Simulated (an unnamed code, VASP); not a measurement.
## Two plane-wave programs on Sb

Contents of INCAR:

```
SYSTEM = Sb
  PREC = Accurate
  ENCUT = 600
  EDIFF = 1E-7
  ISMEAR = -1
  SIGMA = 0.05
  LREAL = .FALSE.
  LASPH = .TRUE.
  NELM = 100
  ALGO = Normal
  ISIF = 3
  LWAVE = .FALSE.
  LCHARG = .FALSE.
  GGA = PE
  IBRION = 2
  NSW = 60
  EDIFFG = -0.005
```

Contents of KPOINTS:

```
regular mesh
0
G
  11 11 11
  0 0 0
```

POSCAR

```
Sb
1.0
    0.0000000000      3.2710663102      3.2710663102
    3.2710663102      0.0000000000      3.2710663102
    3.2710663102      3.2710663102      0.0000000000
Sb
2
Direct
   -0.1250000000     -0.1250000000     -0.1250000000
    0.1250000000      0.1250000000      0.1250000000
```

Input for the unnamed code:

```yaml
crystal:
  lattice:
    - [0.0, 3.2710663102, 3.2710663102]
    - [3.2710663102, 0.0, 3.2710663102]
    - [3.2710663102, 3.2710663102, 0.0]
  atoms:
    - { symbol: Sb, position: [-0.125, -0.125, -0.125] }
    - { symbol: Sb, position: [0.125, 0.125, 0.125] }
kpoints:
  mp_grid: { grid: [11, 11, 11] }
scf:
  occupations: { method: fermi_dirac, width: 0.05 }
hamiltonian:
  xc: pbe
  pseudopotentials: { kind: paw }
output:
  forces: true
  stress: true
relax:
  f_tol: 0.005
  max_steps: 40
  cell: {}
```

Alike in both runs: task relaxation of cell and atoms; functional PBE; k mesh 11 × 11 × 11; occupations fermi-dirac, width 0.05 eV; no spin polarisation.

```csv
,VASP,unnamed code
version,VASP 6.6.1,unnamed code
potentials or method,"VASP PAW PBE potentials, release 64 (Sb)","PAW with the unnamed code's default frozen-core files, scalar-relativistic"
plane-wave cutoff (eV),600,420
valence electrons in the cell,10,30
```

|  | VASP | unnamed code | unnamed code less VASP |
| --- | --- | --- | --- |
| relaxed volume (Å³/atom) | 42.60 | 42.59 | -0.012 |
| relaxed cell length with the largest relative difference (Å) | 4.939 | 4.939 | -0.0005 |

VASP's potentials hold 10 valence electrons a cell and the unnamed code's 30, so a difference there can come from the potentials and not from the codes.

Spin-orbit coupling is off throughout. Noted on VASP's run: the volume moved by over 15 %.

Time and hardware:

|  | unnamed code | VASP |
| --- | --- | --- |
| wall time | 22 s | not given |
| run on | 1 thread | 1 core |
| processor | Arm Neoverse V2 | AMD EPYC 7R13 |
| launch command | `dft run input.yaml --threads 1 --pin off --max-ram 3072MiB --backend cpu --events-out ev --progress --plain --runs-dir out` | `mpirun -np 1 vasp_std > vasp.out` |

Each time is that of a single run on a host shared with other jobs, which can slow it. The unnamed code's time covers its whole relaxation, of 7 steps. The unnamed code was a development build.
